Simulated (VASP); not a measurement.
# MgSe (F-43m) in VASP: notebook, part 2 of 2

VASP 6.6.1. The steps go on from the part before.

## 4. Single point, PBE (28.55 Å³/atom)

This run uses another cell than the first one, of 28.55 Å³/atom.

File INCAR:

```
  ALGO = Normal
  EDIFF = 1E-6
  ENCUT = 600
  GGA = PE
  GGA_COMPAT = F
  ISIF = 2
  ISMEAR = 0
  LASPH = T
  LCHARG = F
  LREAL = F
  LWAVE = F
  NBANDS = 11
  NELM = 120
  PREC = Accurate
  SIGMA = 0.02
```

File KPOINTS:

```
k-points
0
Gamma
  8 8 8
```

File POSCAR:

```
MgSe
1.0
    0.0000000000      3.0562880350      3.0562880350
    3.0562880350      0.0000000000      3.0562880350
    3.0562880350      3.0562880350      0.0000000000
Mg Se
1 1
Direct
    0.0000000000      0.0000000000      0.0000000000
    0.2500000000      0.2500000000      0.2500000000
```

Potentials or basis: VASP PAW PBE potentials, release 64 (Mg, Se).

Started as:

```console
cat potpaw_PBE.64/Mg/POTCAR potpaw_PBE.64/Se/POTCAR > POTCAR
mpirun -np 1 vasp_std > vasp.out
```

OUTCAR:

```text
EDIFF = 1E-6
   ENCUT = 600
   GGA = PE
   ISIF = 2
   ISMEAR = 0
   LASPH = T
   LREAL = F
   NELM = 120
   PREC = Accurate

 ion  position               nearest neighbor table
   1  0.000  0.000  0.000-   2 2.65   2 2.65   2 2.65   2 2.65
   2  0.250  0.250  0.250-   1 2.65   1 2.65   1 2.65   1 2.65

  LATTYP: Found a face centered cubic cell.
 ALAT       =     6.1125760700

  Lattice vectors:

 A1 = (   0.0000000000,   3.0562880350,   3.0562880350)
 A2 = (   3.0562880350,   0.0000000000,   3.0562880350)
 A3 = (   3.0562880350,   3.0562880350,   0.0000000000)

Analysis of symmetry for initial positions (statically):
=====================================================================
 Subroutine PRICEL returns:
 Original cell was already a primitive cell.

 Routine SETGRP: Setting up the symmetry group for a
 face centered cubic supercell.

 Subroutine GETGRP returns: Found 24 space group operations
 (whereof 24 operations were pure point group operations)
 out of a pool of 48 trial point group operations.

The static configuration has the point symmetry T_d .

Analysis of symmetry for dynamics (positions and initial velocities):
=====================================================================
 Subroutine PRICEL returns:
 Original cell was already a primitive cell.

 Routine SETGRP: Setting up the symmetry group for a
 face centered cubic supercell.

 Subroutine GETGRP returns: Found 24 space group operations
 (whereof 24 operations were pure point group operations)
 out of a pool of 48 trial point group operations.

The dynamic configuration has the point symmetry T_d .

 Subroutine INISYM returns: Found 24 space group operations
 (whereof 24 operations are pure point group operations),
 and found     1 'primitive' translations

----------------------------------------------------------------------------------------

                                     Primitive cell

  volume of cell :      57.0969

  direct lattice vectors                    reciprocal lattice vectors
     0.000000000  3.056288035  3.056288035    -0.163597146  0.163597146  0.163597146
     3.056288035  0.000000000  3.056288035     0.163597146 -0.163597146  0.163597146
     3.056288035  3.056288035  0.000000000     0.163597146  0.163597146 -0.163597146

  length of vectors
     4.322243990  4.322243990  4.322243990     0.283358569  0.283358569  0.283358569

  position of ions in fractional coordinates (direct lattice)
     0.000000000  0.000000000  0.000000000
     0.250000000  0.250000000  0.250000000

  ion indices of the primitive-cell ions
   primitive index   ion index
                 1           1
                 2           2

----------------------------------------------------------------------------------------

 KPOINTS: k-points

Automatic generation of k-mesh.
 Grid dimensions read from file:
 generate k-points for:    8    8    8

 Generating k-lattice:

  Cartesian coordinates                     Fractional coordinates (reciprocal lattice)
    -0.020449643  0.020449643  0.020449643     0.125000000  0.000000000  0.000000000
     0.020449643 -0.020449643  0.020449643     0.000000000  0.125000000  0.000000000
     0.020449643  0.020449643 -0.020449643     0.000000000  0.000000000  0.125000000

  Length of vectors
     0.035419821  0.035419821  0.035419821

  Shift w.r.t. Gamma in fractional coordinates (k-lattice)
     0.000000000  0.000000000  0.000000000

 Subroutine IBZKPT returns following result:
 ===========================================

 Found     29 irreducible k-points:

 Following reciprocal coordinates:
            Coordinates               Weight
  0.000000  0.000000  0.000000      1.000000
  0.125000  0.000000  0.000000      8.000000
  0.250000  0.000000  0.000000      8.000000
  0.375000  0.000000  0.000000      8.000000
  0.500000  0.000000  0.000000      4.000000
  0.125000  0.125000  0.000000      6.000000
[... 16 lines left out ...]
  0.500000  0.250000  0.125000     48.000000
 -0.375000  0.250000  0.125000     24.000000
 [... further k-points ...]
   k-points           NKPTS =     29   k-points in BZ     NKDIM =     29   number of bands    NBANDS=     11
   number of dos      NEDOS =    301   number of ions     NIONS =      2
   total plane-waves  NPLWV =  46656
   dimension x,y,z NGX =    36 NGY =   36 NGZ =   36
   dimension x,y,z NGXF=    72 NGYF=   72 NGZF=   72
   ions per type =               1   1
   NGX,Y,Z   is equivalent  to a cutoff of  13.85, 13.85, 13.85 a.u.
   NGXF,Y,Z  is equivalent  to a cutoff of  27.69, 27.69, 27.69 a.u.
 SYSTEM =  unknown system
   PREC   = accura    normal or accurate (medium, high low for compatibility)
   ISTART =      0    job   : 0-new  1-cont  2-samecut
   ICHARG =      2    charge: 1-file 2-atom 10-const
   ISPIN  =      1    spin polarized calculation?
   LNONCOLLINEAR =      F non collinear calculations
   LSORBIT =      F    spin-orbit coupling
   LASPH  =      T    aspherical Exc in radial PAW
   ENCUT  =  600.0 eV  44.10 Ry    6.64 a.u.   8.63  8.63  8.63*2*pi/ulx,y,z
   NELM   =    120;   NELMIN=  2; NELMDL= -5     # of ELM steps
   EDIFF  = 0.1E-05   stopping-criterion for ELM
   LREAL  =      F    real-space projection
   EDIFFG = 0.1E-04   stopping-criterion for IOM
   NSW    =      0    number of steps for IOM
   IBRION =     -1    ionic relax: 0-MD 1-quasi-New 2-CG
   NFREE  =      0    steps in history (QN), initial steepest desc. (CG)
   ISIF   =      2    stress and relaxation
   ISYM   =      2    0-nonsym 1-usesym 2-fastsym
   POTIM  = 0.5000    time-step for ionic-motion
   TEBEG  =    0.0;   TEEND  =   0.0 temperature during run
   PSTRESS=    0.0 pullay stress
   NELECT =       8.0000    total number of electrons
   NUPDOWN=      -1.0000    fix difference up-down
   EMIN   =  10.00;   EMAX   =-10.00  energy-range for DOS
   EFERMI =   0.00;   METHOD = LEGACY
   ISMEAR =     0;   SIGMA  =   0.02  broadening in eV -4-tet -1-fermi 0-gaus
   EFERMI_NEDOS =   21; number of points for ismear=-14 and -15
   IALGO  =     38    algorithm
   IMIX   =      4    mixing-type and parameters
     AMIX     =   0.40;   BMIX     =  1.00
     AMIX_MAG =   1.60;   BMIX_MAG =  1.00
  volume/ion in A,a.u.               =      28.55       192.65
  Fermi-wavevector in a.u.,A,eV,Ry     =   0.850290  1.606816  9.836925  0.722994
  Thomas-Fermi vector in A             =   1.966244
   LORBIT       =      0    0 simple, 1 ext, 2 COOP (PROOUT), +10 PAW based schemes
   GGA     = PE    functional components
   LHFCALC =     F    Hartree Fock is set to
   AEXX    =    0.0000 exact exchange contribution
   IVDW    =     0    specifies the selected vdW correction
   LEPSILON=     F    determine dielectric tensor
   LRPA    =     F    only Hartree local field effects (RPA)
 non-spin polarized calculation
 Gauss-broadening in eV      SIGMA  =   0.02
  energy-cutoff  :      600.00
  volume of cell :       57.10
 maximum number of plane-waves:      1924
   NGX = 17   NGY = 17   NGZ = 17

 number of electron       8.0000000 magnetization

 Free energy of the ion-electron system (eV)
  ---------------------------------------------------
  ext. energy  EPLUGINS =         0.00000000
  ---------------------------------------------------
  free energy    TOTEN  =        -7.49429704 eV

  energy without entropy =       -7.49429704  energy(sigma->0) =       -7.49429704

 E-fermi :   0.3547     XC(G=0):  -7.8755

 val. band max:        0.2088764779   @ k =   0.0000   0.0000   0.0000
 cond. band min:       2.5035344021   @ k =   0.0000   0.0000   0.0000
 fundamental gap:      2.2946579242
 Fermi energy:         0.3546607164

 k-point     1 :       0.0000    0.0000    0.0000
  band No.  band energies     occupation
      1     -11.1501      2.00000
      2       0.2089      2.00000
      3       0.2089      2.00000
      4       0.2089      2.00000
      5       2.5035      0.00000
      6       7.1118      0.00000
      7       7.1118      0.00000
      8       7.1118      0.00000
      9      10.2899      0.00000
     10      10.2899      0.00000
     11      11.3159      0.00000
[... 309 lines left out ...]
 k-point    24 :      -0.3750    0.2500    0.1250
  band No.  band energies     occupation
      1     -10.6207      2.00000
      2      -2.4264      2.00000
      3      -1.0462      2.00000
      4      -0.4256      2.00000
      5       5.3726      0.00000
      6       5.9132      0.00000
      7       7.9063      0.00000
      8       8.2936      0.00000
      9      10.0489      0.00000
     10      11.7078      0.00000
     11      13.1188      0.00000

 [... further k-points ...]
[... 5 lines left out ...]
  --------------------------------------------------------------------------------------
  -------------------------------------------------------------------------------------
  Total       -0.8465138     -0.8465138     -0.8465138      0.0000000      0.0000000      0.0000000
  in kB      -23.7537296    -23.7537296    -23.7537296      0.0000000      0.0000000      0.0000000
  external PRESSURE =     -23.7537296 kB  Pullay stress =       0.0000000 kB

 VOLUME and BASIS-vectors are now :
 -----------------------------------------------------------------------------
  energy-cutoff  :      600.00
  volume of cell :       57.10
      direct lattice vectors                 reciprocal lattice vectors
     0.000000000  3.056288035  3.056288035    -0.163597146  0.163597146  0.163597146
     3.056288035  0.000000000  3.056288035     0.163597146 -0.163597146  0.163597146
     3.056288035  3.056288035  0.000000000     0.163597146  0.163597146 -0.163597146

 POSITION                                       TOTAL-FORCE (eV/Angst)
 -----------------------------------------------------------------------------------
      0.00000      0.00000      0.00000        -0.000000     -0.000000     -0.000000
      1.52814      1.52814      1.52814         0.000000      0.000000      0.000000
 -----------------------------------------------------------------------------------
    total drift:                                0.000000      0.000000      0.000000

  FREE ENERGIE OF THE ION-ELECTRON SYSTEM (eV)
  ---------------------------------------------------
  free  energy   TOTEN  =        -7.4942970410 eV

  energy  without entropy=       -7.4942970410  energy(sigma->0) =       -7.49429704
```

OSZICAR:

```text
N       E                     dE             d eps       ncg     rms          rms(c)
DAV:   1     0.284871510047E+02    0.28487E+02   -0.35193E+03   638   0.632E+02
DAV:   2    -0.534162429318E+01   -0.33829E+02   -0.32549E+02   774   0.951E+01
DAV:   3    -0.785062412345E+01   -0.25090E+01   -0.25038E+01   780   0.287E+01
DAV:   4    -0.786968570278E+01   -0.19062E-01   -0.19060E-01   763   0.301E+00
DAV:   5    -0.786984505963E+01   -0.15936E-03   -0.15936E-03   749   0.275E-01    0.291E+00
DAV:   6    -0.752228409500E+01    0.34756E+00   -0.77453E-01   689   0.301E+00    0.172E+00
DAV:   7    -0.748861777074E+01    0.33666E-01   -0.25922E-01   719   0.189E+00    0.984E-01
DAV:   8    -0.749448655287E+01   -0.58688E-02   -0.16771E-02   719   0.664E-01    0.372E-01
DAV:   9    -0.749415488212E+01    0.33167E-03   -0.66967E-04   734   0.120E-01    0.207E-01
DAV:  10    -0.749427866533E+01   -0.12378E-03   -0.74682E-04   701   0.111E-01    0.298E-02
DAV:  11    -0.749429526751E+01   -0.16602E-04   -0.71367E-05   752   0.332E-02    0.336E-02
DAV:  12    -0.749429694334E+01   -0.16758E-05   -0.12267E-05   758   0.144E-02    0.289E-03
DAV:  13    -0.749429704099E+01   -0.97651E-07   -0.28596E-07   479   0.268E-03
   1 F= -.74942970E+01 E0= -.74942970E+01  d E =-.556022E-27
```

stdout:

```text
POSCAR found type information on POSCAR MgSe
 POSCAR found :  2 types and       2 ions
 scaLAPACK will be used
 LDA part: xc-table for (Slater+PW92), standard interpolation
 POSCAR, INCAR and KPOINTS ok, starting setup
 FFT: planning ... GRIDC
 FFT: planning ... GRID_SOFT
 FFT: planning ... GRID
 WAVECAR not read
 entering main loop
```

It took 10 s on 1 thread of AMD EPYC 9R45 (Zen 5), shared host; peak memory 0.18 GiB.

What came out:

- Free energy: -7.4943 eV
- Pressure: -2.4 GPa
- Band gap on the k mesh: 2.29 eV

## 5. Single point, r2SCAN+D4

This run uses another cell than the first one, of 26.17 Å³/atom.

File POSCAR:

```
MgSe
1.0
    0.0000000000      2.9689276942      2.9689276942
    2.9689276942      0.0000000000      2.9689276942
    2.9689276942      2.9689276942      0.0000000000
Mg Se
1 1
Direct
    0.0000000000      0.0000000000      0.0000000000
    0.2500000000      0.2500000000      0.2500000000
```

File INCAR.step1:

```
PREC = Accurate
ENCUT = 660
ISMEAR = 0
SIGMA = 0.02
LREAL = F
LASPH = T
NELM = 120
NBANDS = 11
GGA = PE
ALGO = Normal
EDIFF = 1E-5
LWAVE = T
LCHARG = F
GGA_COMPAT = F
```

File INCAR.step2:

```
PREC = Accurate
ENCUT = 660
EDIFF = 1E-6
ISMEAR = 0
SIGMA = 0.02
LREAL = F
LASPH = T
NELM = 120
ALGO = Normal
ISIF = 2
LWAVE = F
LCHARG = F
METAGGA = R2SCAN
LMIXTAU = T
IVDW = 13
VDW_S6 = 1.0
VDW_S8 = 0.6018749
VDW_A1 = 0.51559235
VDW_A2 = 5.77342911
NBANDS = 11
ISTART = 1
GGA_COMPAT = F
```

File KPOINTS:

```
Automatic mesh
0
Gamma
  8 8 8
```

Started as:

```console
cat potpaw_PBE.64/Mg/POTCAR potpaw_PBE.64/Se/POTCAR > POTCAR
cp INCAR.step1 INCAR
mpirun -np 1 vasp_std > vasp.out
cp INCAR.step2 INCAR
mpirun -np 1 vasp_std > vasp.out
```

Wall time 55 s (1 thread of AMD EPYC 9R45 (Zen 5), shared host); peak memory 0.19 GiB.

It converged, with:

```
Free energy                : -21.5713 eV
Pressure                   : -0.5 GPa
Band gap on the k mesh     : 3.34 eV
Dispersion energy per atom : -0.086 eV
```

Levels at points of the mesh, in eV from the valence-band top:
| k point | band 1 | band 2 | band 3 | band 4 | band 5 | band 6 | band 7 | band 8 | band 9 |
| --- | --- | --- | --- | --- | --- | --- | --- | --- | --- |
| (0.00, 0.00, 0.00) | -12.02 | 0.00 | 0.00 | 0.00 | 3.34 | 7.78 | 7.78 | 7.78 | 10.95 |
| (0.50, 0.00, 0.00) | -11.43 | -3.22 | -0.37 | -0.37 | 4.92 | 7.53 | 7.53 | 8.82 | 12.53 |
| (0.50, 0.50, 0.00) | -11.24 | -2.94 | -1.12 | -1.12 | 3.88 | 5.51 | 11.68 | 12.25 | 12.25 |

Caveat: the PAW data sets were made with another functional, which shifts forces and pressure a little.

## 6. Overview

```csv
level,cell,cutoff (eV),gap on the mesh (eV),pressure (GPa)
PBE,"a = 4.281 Å, angles 60.0°, 2 atoms",600,2.41,-1.3
PBE+D4,"a = 4.281 Å, angles 60.0°, 2 atoms",600,2.41,-2.8
PBE,"a = 4.322 Å, angles 60.0°, 2 atoms",600,2.29,-2.4
r2SCAN+D4,"a = 4.199 Å, angles 60.0°, 2 atoms",660,3.34,-0.5
```

Alike in all rows: task single point; potentials or basis VASP PAW PBE potentials, release 64 (Mg, Se); no spin polarisation; k mesh 8 × 8 × 8; smearing gaussian 0.02 eV.

Caveats: the PAW data sets were made with another functional, which shifts forces and pressure a little (at least some runs).

Absolute energies hang on the potentials; compare differences alone.
